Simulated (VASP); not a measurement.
# Ru2S3 (P-6m2) in VASP: further runs, part 2 of 2

VASP 6.6.1. Earlier steps stand in the parts before.

**5. Relaxation of cell and atoms, PBE**

INCAR

```
ALGO = Normal
EDIFF = 1E-6
EDIFFG = -0.01
ENCUT = 600
GGA = PE
IBRION = 2
ISIF = 3
ISMEAR = 0
LASPH = True
LCHARG = False
LREAL = False
LWAVE = False
NELM = 60
NSW = 100
PREC = Accurate
SIGMA = 0.1
```

KPOINTS

```
k-points
0
Gamma
  12 12 4
```

POSCAR

```
Ru2S3
1.0
    3.5866075799      0.0000000000      0.0000000000
   -1.7933037899      3.1060932776      0.0000000000
    0.0000000000      0.0000000000      7.6999984622
Ru S
2 3
Direct
    0.0000000000      0.0000000000      0.3189603958
    0.0000000000      0.0000000000      0.6810396042
    0.6666666667      0.3333333333      0.1840330452
    0.6666666667      0.3333333333      0.8159669548
    0.3333333333      0.6666666667      0.5000000000
```

Started as:

```console
$ cat potpaw_PBE.64/Ru_pv/POTCAR potpaw_PBE.64/S/POTCAR > POTCAR
$ mpirun -np 1 vasp_std > vasp.out
```

Run time: 35 min. Hardware: 1 thread of Intel Xeon Platinum 8259CL at 2.50GHz (Skylake/Cascade Lake), shared host; peak memory 0.33 GiB.

Results (log left out):

* Free energy: -32.0612 eV
* Relaxed volume: 16.36 Å³/atom
* Relaxed cell: a = 3.562 Å, b = 3.562 Å, c = 7.446 Å, α = 90.00°, β = 90.00°, γ = 120.00°
* Space group after relaxing (to 0.1 Å): P-6m2 (No. 187)
* Energy gained by relaxing: 13.5 meV/atom
* Ionic steps: 27
* Pressure after relaxing: 0.0 GPa
* Band gap on the k mesh: zero (bands 23 and 24 overlap by 0.46 eV)

Forces in eV/Å, atoms in the order of the input:
```
Ru   0.000  0.000  0.001
Ru   0.000  0.000 -0.001
S    0.000  0.000  0.003
S    0.000  0.000 -0.003
S    0.000  0.000  0.000
```

Step by step:
| step | energy change (eV) | largest force (eV/Å) | pressure (GPa) | volume (Å³) |
| --- | --- | --- | --- | --- |
| 1 | 0.0000 | 0.2556 | -0.02 | 85.78 |
| 2 | -0.0053 | 0.1601 | 0.06 | 85.76 |
| 3 | -0.0077 | 0.1749 | 0.21 | 85.73 |
| 4 | -0.0105 | 0.0964 | -0.80 | 86.08 |
| 5 | -0.0107 | 0.0743 | -1.07 | 86.18 |
| 6 | -0.0120 | 0.0727 | -1.12 | 86.09 |
| 7 | -0.0163 | 0.0693 | -1.18 | 85.84 |
| 8 | -0.0253 | 0.0730 | -1.25 | 85.33 |
| 9 | -0.0439 | 0.1017 | -1.31 | 84.33 |
| 10 | -0.0502 | 0.3765 | -0.74 | 82.34 |
| 11 | -0.0559 | 0.1418 | -1.13 | 83.36 |
| 12 | -0.0567 | 0.2091 | -1.06 | 83.04 |
| 13 | -0.0603 | 0.1147 | 1.22 | 81.24 |
| 14 | -0.0619 | 0.1478 | 0.40 | 81.88 |
| 15 | -0.0641 | 0.1375 | -0.39 | 81.91 |
| 16 | -0.0643 | 0.0860 | -0.23 | 81.90 |
| 17 | -0.0659 | 0.0637 | 0.06 | 81.65 |
| 18 | -0.0664 | 0.0367 | 0.42 | 81.34 |
| 19 | -0.0663 | 0.0686 | -0.35 | 81.70 |
| 20 | -0.0668 | 0.0531 | 0.05 | 81.51 |
| 21 | -0.0671 | 0.0275 | 0.06 | 81.58 |
| 22 | -0.0674 | 0.0523 | 0.04 | 81.73 |
| 23 | -0.0675 | 0.0179 | -0.06 | 81.83 |
| 24 | -0.0675 | 0.0119 | -0.14 | 81.88 |
| 25 | -0.0675 | 0.0091 | -0.12 | 81.86 |
| 26 | -0.0676 | 0.0027 | 0.07 | 81.77 |
| 27 | -0.0676 | 0.0028 | 0.01 | 81.81 |

Final structure:
```xyz
5
Lattice="3.5618 0.0000 0.0000 -1.7809 3.0846 0.0000 0.0000 0.0000 7.4460" Properties=species:S:1:pos:R:3 pbc="T T T"
Ru    0.0000    0.0000    2.2194
Ru    0.0000    0.0000    5.2266
S     1.7809    1.0282    1.2381
S     1.7809    1.0282    6.2079
S     0.0000    2.0564    3.7230
```

Levels at points of the mesh, in eV from the Fermi level:
```tsv
k point	band 20	band 21	band 22	band 23	band 24	band 25	band 26	band 27
(0.00, 0.00, 0.00)	-1.38	-1.38	-1.37	-1.12	2.35	2.66	2.66	3.08
(0.50, 0.00, 0.00)	-1.04	-0.93	-0.85	-0.61	0.94	1.01	1.23	2.78
(0.00, 0.00, 0.50)	-1.48	-1.27	-1.27	0.32	0.49	1.56	1.56	3.97
(0.50, 0.00, 0.50)	-0.99	-0.96	-0.90	-0.71	0.45	0.58	1.67	2.51
```

**6. Relaxation of cell and atoms, PBE, collinear spin, ferromagnetic start**

This run uses another cell than the first one, of 21.74 Å³/atom.

INCAR

```
  ALGO = Normal
  EDIFF = 1E-6
  EDIFFG = -0.08
  ENCUT = 600
  GGA = PE
  IBRION = 2
  ISIF = 3
  ISMEAR = 0
  ISPIN = 2
  LASPH = T
  LCHARG = F
  LMAXMIX = 4
  LORBIT = 11
  LREAL = F
  LWAVE = F
  MAGMOM = 1 1 0 0 0
  NELM = 150
  NSW = 36
  PREC = Accurate
  SIGMA = 0.15
```

KPOINTS

```
k-points
0
Gamma
  4 4 2
```

POSCAR

```
Ru2S3
1.0
    3.9671950800      0.0000000000      0.0000000000
   -1.9835975400      3.4356917200      0.0000000000
    0.0000000000      0.0000000000      7.9754660300
Ru S
2 3
Direct
    0.0000000000      0.0000000000      0.2719797400
    0.0000000000      0.0000000000      0.7280202600
    0.6666666700      0.3333333300      0.3340848700
    0.6666666700      0.3333333300      0.6659151300
    0.3333333300      0.6666666700      0.5000000000
```

Potentials or basis: VASP PAW PBE potentials, release 64 (Ru_pv, S).

Started as:

```console
$ cat potpaw_PBE.64/Ru_pv/POTCAR potpaw_PBE.64/S/POTCAR > POTCAR
$ mpirun -np 1 vasp_std > vasp.out
```

Wall time 20 min (1 thread of Intel Xeon Platinum 8259CL at 2.50GHz (Skylake/Cascade Lake), shared host); peak memory 0.32 GiB.

The run converged. Its results:

* Free energy: -32.0913 eV
* Relaxed volume: 17.26 Å³/atom
* Relaxed cell: a = 3.579 Å, b = 3.579 Å, c = 7.781 Å, α = 90.00°, β = 90.00°, γ = 120.00°
* Space group after relaxing (to 0.1 Å): P-6m2 (No. 187)
* Energy gained by relaxing: 1271.0 meV/atom
* Ionic steps: 32
* Pressure after relaxing: -0.1 GPa
* Largest force after relaxing: 0.018 eV/Å
* Band gap on the k mesh: zero (filled and empty bands overlap)
* Net moment: 0.00 μB per cell
* Valence electrons inside the program's atomic spheres: Ru 12.66; S 3.64, 3.67 (each value once)

Forces in eV/Å, atoms in the order of the input:
```
Ru   0.000  0.000 -0.007
Ru   0.000  0.000  0.007
S    0.000  0.000  0.018
S    0.000  0.000 -0.018
S    0.000  0.000  0.000
```

Stress tensor (GPa, compression positive):
```
 0.11  0.00  0.00
 0.00  0.11  0.00
 0.00  0.00 -0.63
```

Step by step:
```tsv
step	energy change (eV)	largest force (eV/Å)	pressure (GPa)	volume (Å³)
1	0.0000	2.0316	-2.66	108.71
2	-0.4398	2.1124	4.67	103.10
3	-0.5539	2.4337	12.87	98.56
4	-0.6928	2.5109	13.29	98.57
5	-1.1647	2.8735	13.83	98.61
6	-2.3956	3.5264	13.06	98.66
7	-5.0419	2.1274	4.26	98.67
8	-4.4033	3.2131	-16.39	98.33
9	-6.0813	0.6915	-8.25	98.58
10	-6.1048	0.5207	-6.56	98.60
11	-6.1053	0.3740	-7.11	98.59
12	-6.1271	0.9915	-6.39	94.25
13	-6.1522	0.7648	-6.79	96.18
14	-6.2658	0.2350	-1.92	92.53
15	-6.2746	0.1070	0.01	91.29
16	-6.2746	0.1106	0.19	91.19
17	-6.2789	0.0989	0.15	91.13
18	-6.2894	0.0725	0.07	90.94
19	-6.3021	0.2113	-0.04	90.54
20	-6.2510	0.5041	0.47	89.58
21	-6.3031	0.2355	-0.06	90.46
22	-6.3033	0.2560	-0.06	90.39
23	-6.3092	0.1847	-0.57	90.20
24	-6.3120	0.3087	-1.32	89.86
25	-6.3139	0.3290	-1.21	89.64
26	-6.3186	0.3932	-0.85	88.97
27	-6.3225	0.5328	-0.05	87.63
28	-6.3302	0.4634	0.14	87.34
29	-6.3457	0.2578	0.77	86.46
30	-6.3434	0.1651	2.32	84.73
31	-6.3500	0.1117	1.41	85.67
32	-6.3551	0.0182	-0.13	86.29
```

Final structure:
```cif
data_structure
_symmetry_space_group_name_H-M 'P 1'
_symmetry_Int_Tables_number 1
_cell_length_a 3.5785
_cell_length_b 3.5785
_cell_length_c 7.7807
_cell_angle_alpha 90.000
_cell_angle_beta 90.000
_cell_angle_gamma 120.000
_cell_volume 86.29
loop_
_atom_site_label
_atom_site_type_symbol
_atom_site_fract_x
_atom_site_fract_y
_atom_site_fract_z
_atom_site_occupancy
Ru1 Ru 0.00000 0.00000 0.32030 1
Ru2 Ru 0.00000 0.00000 0.67970 1
S1 S 0.66667 0.33333 0.18548 1
S2 S 0.66667 0.33333 0.81452 1
S3 S 0.33333 0.66667 0.50000 1
```

Levels at points of the mesh, in eV from the Fermi level:
Spin up:
| k point | band 19 | band 20 | band 21 | band 22 | band 23 | band 24 | band 25 | band 26 | band 27 | band 28 |
| --- | --- | --- | --- | --- | --- | --- | --- | --- | --- | --- |
| (0.00, 0.00, 0.00) | -1.54 | -1.54 | -1.25 | -1.25 | -0.94 | 1.86 | 2.36 | 2.36 | 3.50 | 3.50 |
| (0.50, 0.00, 0.00) | -2.16 | -1.04 | -0.98 | -0.75 | -0.50 | 0.23 | 1.11 | 1.61 | 3.16 | 3.22 |
| (0.00, 0.00, 0.50) | -1.35 | -1.35 | -1.29 | -1.29 | -0.26 | 0.76 | 1.88 | 1.88 | 3.88 | 3.88 |
| (0.50, 0.00, 0.50) | -1.21 | -1.02 | -0.92 | -0.78 | -0.53 | -0.35 | 0.89 | 1.89 | 2.93 | 3.60 |
Spin down:
```csv
k point,band 21,band 22,band 23,band 24,band 25,band 26
"(0.00, 0.00, 0.00)",-1.25,-1.25,-0.94,1.86,2.36,2.36
"(0.50, 0.00, 0.00)",-0.98,-0.75,-0.50,0.23,1.11,1.61
"(0.00, 0.00, 0.50)",-1.29,-1.29,-0.26,0.76,1.88,1.88
"(0.50, 0.00, 0.50)",-0.92,-0.78,-0.53,-0.35,0.89,1.89
```

Caveat: the k points lie up to 0.51 Å⁻¹ apart in the final cell, too coarse for converged energies and pressures of a metal; the volume moved by over 15 % at a fixed basis, so the end points are rough; this functional lacks dispersion, which binds layers or chains, so the pressure and a relaxed spacing across them are unreliable.

**7. Summary**

| task | spin | cell | k mesh | cutoff (eV) | smearing | gap on the mesh (eV) | pressure (GPa) | moment (μB) | relaxed volume (Å³/atom) | largest force (eV/Å) |
| --- | --- | --- | --- | --- | --- | --- | --- | --- | --- | --- |
| single point | collinear, ferromagnetic start | a = 3.587, b = 3.587, c = 7.700 Å, angles 90.0, 90.0, 120.0°, 5 atoms, atomic positions A | 4 × 4 × 2 | 520 | gaussian 0.15 eV | none | -0.2 | 0.00 | - | 0.01 |
| single point | off | a = 3.564, b = 3.564, c = 7.437 Å, angles 90.0, 90.0, 120.0°, 5 atoms, atomic positions B | 12 × 12 × 4 | 520 | gaussian 0.1 eV | none | -0.1 | - | - | 0.02 |
| single point | off | a = 3.564, b = 6.173, c = 7.437 Å, 10 atoms, atomic positions C | 6 × 4 × 4 | 520 | gaussian 0.2 eV | none | -0.1 | - | - | 0.02 |
| relaxation of cell and atoms | off | relaxed from a = 3.587, b = 3.587, c = 7.700 Å, angles 90.0, 90.0, 120.0°, 5 atoms, atomic positions A | 12 × 12 × 4 | 600 | gaussian 0.1 eV | none | 0.0 | - | 16.36 | - |
| relaxation of cell and atoms | collinear, ferromagnetic start | relaxed from a = 3.967, b = 3.967, c = 7.975 Å, angles 90.0, 90.0, 120.0°, 5 atoms, atomic positions D | 4 × 4 × 2 | 600 | gaussian 0.15 eV | none | -0.1 | 0.00 | 17.26 | 0.02 |

Alike in all rows: level PBE; potentials or basis VASP PAW PBE potentials, release 64 (Ru_pv, S).

Caveats: some runs use coarse meshes; the volume moved by over 15 % at a fixed basis, so the end points are rough (at least some runs); this functional lacks dispersion, which binds layers or chains, so the pressure and a relaxed spacing across them are unreliable (at least some runs).

Total energies depend on the potentials used, so only differences within one code and one set of settings carry meaning.
